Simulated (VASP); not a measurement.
Mg5SiN2:

```
CELL_PARAMETERS angstrom
3.80000 0.00000 0.00000
-1.90000 3.29090 0.00000
0.00000 0.00000 9.20000
ATOMIC_POSITIONS crystal
Mg 0.33333 0.66667 0.58000
Mg 0.33333 0.66667 0.12000
Mg 0.66667 0.33333 0.88000
Mg 0.00000 0.00000 0.27000
Mg 0.00000 0.00000 0.73000
Si 0.00000 0.00000 0.00000
N 0.33333 0.66667 0.35000
N 0.66667 0.33333 0.65000
```

This cell differs from its parent crystal: atoms taken out.

```yaml
Program: VASP 6.6.1
Task: relaxation of cell and atoms
Functional: PBE
Potentials_or_basis: VASP PAW PBE potentials, release 64 (Mg, Si, N)
Cutoff: 600 eV
k_mesh: 4 × 4 × 2
Occupations: gaussian, width 0.15 eV
Spin: no spin polarisation
```

At the start: pressure 13.1 GPa; volume 14.38 Å³/atom.

Where does the relaxation end?

Over 13 steps the energy falls by 320.7 meV/atom and the volume is 16.25 Å³/atom (+13.0 %); space group P3m1 (No. 156, to 0.1 Å) before and after.

Step by step:
| step | energy change (eV) | largest force (eV/Å) | pressure (GPa) | volume (Å³) |
| --- | --- | --- | --- | --- |
| 1 | 0.0000 | 4.8134 | 13.08 | 115.05 |
| 2 | -2.0378 | 1.9600 | -2.49 | 135.73 |
| 3 | -2.0858 | 1.6806 | -4.16 | 139.56 |
| 4 | -2.4273 | 0.5890 | -1.03 | 133.03 |
| 5 | -2.4715 | 0.4159 | 0.91 | 129.92 |
| 6 | -2.5440 | 0.1906 | 0.37 | 130.02 |
| 7 | -2.5482 | 0.3463 | 0.27 | 130.04 |
| 8 | -2.5572 | 0.1955 | -0.13 | 130.68 |
| 9 | -2.5602 | 0.0846 | -0.55 | 131.37 |
| 10 | -2.5637 | 0.1023 | 0.08 | 130.21 |
| 11 | -2.5637 | 0.1029 | 0.10 | 130.19 |
| 12 | -2.5655 | 0.0826 | 0.10 | 130.10 |
| 13 | -2.5660 | 0.0656 | 0.11 | 130.02 |

Final structure:
```cif
data_structure
_symmetry_space_group_name_H-M 'P 1'
_symmetry_Int_Tables_number 1
_cell_length_a 3.8755
_cell_length_b 3.8755
_cell_length_c 9.9958
_cell_angle_alpha 90.000
_cell_angle_beta 90.000
_cell_angle_gamma 120.000
_cell_volume 130.02
loop_
_atom_site_label
_atom_site_type_symbol
_atom_site_fract_x
_atom_site_fract_y
_atom_site_fract_z
_atom_site_occupancy
Mg1 Mg 0.33333 0.66667 0.53614 1
Mg2 Mg 0.33333 0.66667 0.12702 1
Mg3 Mg 0.66667 0.33333 0.88703 1
Mg4 Mg 0.00000 0.00000 0.31897 1
Mg5 Mg 0.00000 0.00000 0.71552 1
Si1 Si 0.00000 0.00000 0.00208 1
N1 N 0.33333 0.66667 0.33401 1
N2 N 0.66667 0.33333 0.65925 1
```

Caveat: the k points lie up to 0.47 Å⁻¹ apart in the final cell, too coarse for converged energies and pressures of a metal; the cell differs from its parent crystal (atoms taken out); the relaxation stopped at a loose force limit of 0.08 eV/Å, so its end isn't a converged minimum.

Time and hardware: the PBE cell relaxation behind this (8 atoms in its input) took 7.2 min of wall time on one MPI rank of Intel Xeon 8259CL. Launch command: `mpirun -np 1 vasp_std > vasp.out`. The host was shared with other jobs.
